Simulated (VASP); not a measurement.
A run of VASP 6.6.1 is set up as follows.

Contents of INCAR:

```
SYSTEM = NaSi16C16
PREC     = Accurate       ! precision mode
ENCUT    = 520            ! plane-wave cutoff, eV
EDIFF    = 1E-6           ! SCF threshold, eV
ISMEAR   = -1             ! smearing method
SIGMA    = 0.01           ! smearing width, eV
LREAL    = Auto         
LASPH    = .TRUE.         ! aspherical terms in the spheres
NELM     = 120            ! most SCF steps
ALGO     = Normal         ! electronic algorithm
ISIF     = 2              ! what is computed and relaxed
LWAVE    = .FALSE.        ! write WAVECAR
LCHARG   = .FALSE.        ! write CHGCAR
GGA      = PE             ! functional
NBANDS   = 90             ! bands
NELECT   = 134.0        
GGA_COMPAT= .FALSE.      
ISYM     = -1
```

Contents of KPOINTS:

```
explicit points
1
Reciprocal
  0.25000000   0.25000000   0.25000000 1
```

Contents of POSCAR:

```
NaSi16C16
1.0
    6.1879230300      0.0000000600      0.0000000000
   -3.0939615600      5.3588985100      0.0000000000
    0.0000000000      0.0000000000     10.1287833600
Si C Na
16 16 1
Direct
    0.3257623917      0.1623247723      0.9404693201
    0.1677044995      0.3418693201      0.4341744555
    0.0158156889      0.0091378851      0.6608151011
   -0.0032740046      0.0020076887      0.1971372009
    0.3349227169      0.6677280738      0.9379365381
    0.1679946528      0.8335892127      0.4342167113
    0.0070906478      0.5036204725      0.6813031491
   -0.0006865235      0.5032343858      0.1966814699
    0.8378904136      0.1949469556      0.9537173081
    0.6637804637      0.3353746963      0.4378277077
    0.4995271168      0.0044277700      0.6861440069
    0.4957020309      0.0013739708      0.1896542686
    0.8318271698      0.6370113081      0.9550510319
    0.6568145105      0.8320347833      0.4355604067
    0.4979260724      0.4940268910      0.6854378017
    0.4950106084      0.5009430511      0.1904123063
    0.3258457927      0.1608642110      0.7486865629
    0.1647062182      0.3384842961      0.2512920762
   -0.0011117877      0.0021491357      0.4840275308
    0.0005960043      0.0014909780      0.0140906361
    0.3390141453      0.6686109045      0.7506508659
    0.1650028599      0.8363177585      0.2509660746
    0.0005416932      0.5030307991      0.4971989054
    0.0153090743      0.5088917049      0.0122386861
    0.8407029882      0.1847638927      0.7422125376
    0.6619274985      0.3357751517      0.2508340745
    0.4977096328      0.0018115607      0.5004920946
    0.4979447939      0.0018975859      0.0022045096
    0.8339284091      0.6473434687      0.7417335067
    0.6582164065      0.8339739878      0.2505415418
    0.4972907383      0.5005058344      0.4998819523
    0.4957848872      0.4968205622      0.0032424427
   -0.1986935276     -0.1019409095      0.8407012666
```

Potentials or basis: VASP PAW PBE potentials, release 64 (Si, C, Na_pv).

Launch:

```console
$ cat potpaw_PBE.64/Si/POTCAR potpaw_PBE.64/C/POTCAR potpaw_PBE.64/Na_pv/POTCAR > POTCAR
$ mpirun -np 1 vasp_std > vasp.out
```

(1) Predict the largest force.

Results:

(1) 4.210 eV/Å.

Caveat: the cell carries a net charge on a neutralising background, which shifts energy and pressure.

Cost: the PBE single point behind this (33 atoms in its input) needed 42 s of wall time on one MPI rank of Intel Xeon 6975P-C (Granite Rapids). The host was shared, so the time is rough.
